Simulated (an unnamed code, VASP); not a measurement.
# Two plane-wave programs on Ga2O3

File POSCAR:

```
Ga2O3
1.0
    2.5169371890      1.4531543636      4.5250097141
   -2.5169371890      1.4531543636      4.5250097141
    0.0000000000     -2.9063087272      4.5250097141
Ga O
4 6
Direct
    0.8554260895      0.8554260895      0.8554260895
    0.3554260895      0.3554260895      0.3554260895
    0.1445739105      0.1445739105      0.1445739105
    0.6445739105      0.6445739105      0.6445739105
    0.4463666996      0.0536333004      0.7500000000
    0.0536333004      0.7500000000      0.4463666996
    0.5536333004      0.9463666996      0.2500000000
    0.2500000000      0.5536333004      0.9463666996
    0.9463666996      0.2500000000      0.5536333004
    0.7500000000      0.4463666996      0.0536333004
```

Contents of INCAR.step1:

```
ALGO     = Normal         # electronic algorithm
EDIFF    = 1E-4           # SCF threshold, eV
ENCUT    = 520            # plane-wave cutoff, eV
GGA      = PE             # functional
ISMEAR   = 0              # smearing method
LASPH    = True           # aspherical terms in the spheres
LCHARG   = False          # write CHGCAR
LREAL    = False          # projectors in reciprocal space
LWAVE    = True           # write WAVECAR
NBANDS   = 55             # bands
NELM     = 60             # most SCF steps
PREC     = Accurate       # precision mode
SIGMA    = 0.01           # smearing width, eV
```

INCAR.step2

```
ALGO     = Normal         # electronic algorithm
EDIFF    = 1E-6           # SCF threshold, eV
ENCUT    = 520            # plane-wave cutoff, eV
ISIF     = 2              # what is computed and relaxed
ISMEAR   = 0              # smearing method
ISTART   = 1            
LASPH    = True           # aspherical terms in the spheres
LCHARG   = True           # write CHGCAR
LELF     = True           # ELF
LMIXTAU  = True         
LREAL    = False          # projectors in reciprocal space
LVHAR    = True         
LWAVE    = False          # write WAVECAR
METAGGA  = R2SCAN         # meta-GGA
NBANDS   = 55             # bands
NELM     = 60             # most SCF steps
PREC     = Accurate       # precision mode
SIGMA    = 0.01           # smearing width, eV
```

Contents of KPOINTS:

```
k-points
0
Gamma
  6 6 6
```

Input for the unnamed code:

```yaml
crystal:
  lattice:
    - [2.516937189, 1.4531543636, 4.5250097141]
    - [-2.516937189, 1.4531543636, 4.5250097141]
    - [0.0, -2.9063087272, 4.5250097141]
  atoms:
    - { symbol: Ga, position: [0.8554260895, 0.8554260895, 0.8554260895] }
    - { symbol: Ga, position: [0.3554260895, 0.3554260895, 0.3554260895] }
    - { symbol: Ga, position: [0.1445739105, 0.1445739105, 0.1445739105] }
    - { symbol: Ga, position: [0.6445739105, 0.6445739105, 0.6445739105] }
    - { symbol: O, position: [0.4463666996, 0.0536333004, 0.75] }
    - { symbol: O, position: [0.0536333004, 0.75, 0.4463666996] }
    - { symbol: O, position: [0.5536333004, 0.9463666996, 0.25] }
    - { symbol: O, position: [0.25, 0.5536333004, 0.9463666996] }
    - { symbol: O, position: [0.9463666996, 0.25, 0.5536333004] }
    - { symbol: O, position: [0.75, 0.4463666996, 0.0536333004] }
kpoints:
  mp_grid: { grid: [6, 6, 6] }
hamiltonian:
  xc: r2scan
scf:
  occupations: { method: fixed }
  n_extra_bands: 6
output:
  forces: true
  stress: true
  eigenvalues: true
```

Alike in both runs: task single point; functional r2SCAN; k mesh 6 × 6 × 6; no spin polarisation.

|  | VASP | unnamed code |
| --- | --- | --- |
| version | VASP 6.6.1 | unnamed code |
| potentials or method | VASP PAW PBE potentials, release 64 (Ga_d, O) | plane waves, PAW |
| plane-wave cutoff (eV) | 520 | 500 |
| occupations | gaussian, width 0.01 eV | fixed |
| valence electrons in the cell | 88 | 88 |

The unnamed code gave:

```
gap on the k mesh at the Fermi level (eV)                     : 3.22
pressure (GPa)                                                : -6.5
traceless stress, the component that is largest in VASP (GPa) : 0.52
rms of the force components (eV/Å)                            : 0.001
```

Task: Which values does VASP return?

Result: gap on the k mesh at the Fermi level (eV): 3.22; pressure (GPa): -4.9; traceless stress, the component that is largest in VASP (GPa): 0.12; rms of the force components (eV/Å): 0.022.

VASP's potentials were made for PBE, not for r2SCAN. Atom by atom the forces differ by 0.021 eV/Å (rms over components).

Run times:

|  | unnamed code | VASP |
| --- | --- | --- |
| wall time | 11 s | not given |
| run on | 2 threads | 1 core |
| processor | Arm Neoverse V2 | Intel Xeon Platinum 8175M (Skylake/Cascade Lake) |
| launch command | `dft run input.yaml --threads 2 --pin off --max-ram 3686MiB --backend cpu --events-out ev --progress --plain --runs-dir out` | `mpirun -np 1 vasp_std > vasp.out` |

Each run was timed once on a host shared with other jobs, which can slow it. A time includes anything else that the run computed. The unnamed code was a development build. These times show the scale of the cost.
